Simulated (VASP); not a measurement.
Wanted: the native input for a VASP 6.6.1 run.

* Task: relaxation of cell and atoms
* Functional: PBE
* Potentials or basis: VASP PAW PBE potentials, release 64 (Nb_sv, Cu)
* Cutoff: 590 eV
* k mesh: 6 × 6 × 4
* Occupations: gaussian, width 0.1 eV
* Spin: no spin polarisation
* Dipole correction: no
* Second try: timeout
* Further INCAR settings: ALGO = Normal; EDIFF = 1e-07; IBRION = 2; EDIFFG = -0.04; NSW = 90; ISIF = 3

The structure of Nb2Cu lies in POSCAR:

```
Nb2Cu
1.0
    3.5470455930      0.0000000000      0.0000000000
   -1.7735227965      3.0718315919      0.0000000000
    0.0000000000      0.0000000000      3.8298665040
Nb Cu
2 1
Direct
    0.3333333333      0.6666666667      0.5000000000
    0.6666666667      0.3333333333      0.5000000000
    0.0000000000      0.0000000000      0.0000000000
```

These files were run (other wordings do the same):

INCAR

```
  PREC = Accurate
  ENCUT = 590
  EDIFF = 1E-7
  ISMEAR = 0
  SIGMA = 0.1
  LREAL = F
  LASPH = T
  NELM = 120
  ALGO = Normal
  ISIF = 3
  LWAVE = F
  LCHARG = F
  GGA = PE
  IBRION = 2
  NSW = 90
  EDIFFG = -0.04
  GGA_COMPAT = F
  NELMIN = 4
  KPAR = 8
```

KPOINTS

```
Automatic mesh
0
Gamma
  6 6 4
```

Potentials or basis: VASP PAW PBE potentials, release 64 (Nb_sv, Cu).

Command:

```console
$ cat potpaw_PBE.64/Nb_sv/POTCAR potpaw_PBE.64/Cu/POTCAR > POTCAR
$ mpirun -np 8 vasp_std > vasp.out
```

It gave:

```json
{"Relaxed volume": "16.46 Å³/atom", "Relaxed cell": "a = 4.535 Å, b = 4.535 Å, c = 2.773 Å, α = 90.00°, β = 90.00°, γ = 120.00°", "Space group after relaxing (to 0.1 Å)": "P6/mmm (No. 191)", "Pressure after relaxing": "0.0 GPa", "Band gap on the k mesh": "zero (an odd number of electrons rules out a gap without spin polarisation)"}
```

Caveat: the k points lie up to 0.57 Å⁻¹ apart in the final cell, too coarse for converged energies and pressures of a metal; the volume moved by over 15 % at a fixed basis, so the end points are rough.

It took 2 min on 8 MPI ranks on Intel(R) Xeon(R) Platinum 8259CL CPU @ 2.50GHz (Skylake/Cascade Lake), with other jobs on the host, peak memory 0.23 GiB a rank.
